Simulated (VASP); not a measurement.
The system is GaBSb2.

```
CELL_PARAMETERS angstrom
3.99420 0.00000 0.00000
0.00000 3.99420 0.00000
0.00000 0.00000 5.80037
ATOMIC_POSITIONS crystal
B 0.00000 0.00000 0.00000
Sb 0.00000 0.50000 0.21729
Sb 0.50000 0.00000 0.78271
Ga 0.50000 0.50000 0.50000
```

Base run:

```yaml
Program: VASP 6.6.1
Functional: PBE
Potentials_or_basis: VASP PAW PBE potentials, release 64 (B, Sb, Ga_d)
Cutoff: 500 eV
k_mesh: 6 × 6 × 4
Occupations: fermi-dirac, width 0.02 eV
Spin: no spin polarisation
```

Its results: band gap on the k mesh zero (bands 13 and 14 overlap by 0.18 eV); pressure 1.8 GPa; largest force 0.213 eV/Å.

The run is repeated on the same cell with these changes: functional from PBE to r2SCAN; cutoff from 500 eV to 550 eV. What comes out?

Band gap on the k mesh zero (filled and empty bands overlap); pressure 0.2 GPa; largest force 0.017 eV/Å.

Caveats: semilocal functionals underestimate gaps, and a narrow one can read as zero; spin-orbit coupling is left out, which moves the levels of the heavy elements; the PAW data sets were made with another functional, which shifts forces and pressure a little (at least some runs).

Wall time of the runs with 4 atoms in the input: PBE single point, 51 s; r2SCAN single point, 2.6 min. They ran on one MPI rank of Intel Xeon (Emerald Rapids). Launch command: `mpirun -np 1 vasp_std > vasp.out`. The times give a sense of scale, and aren't a controlled comparison. The hosts were shared with other jobs.
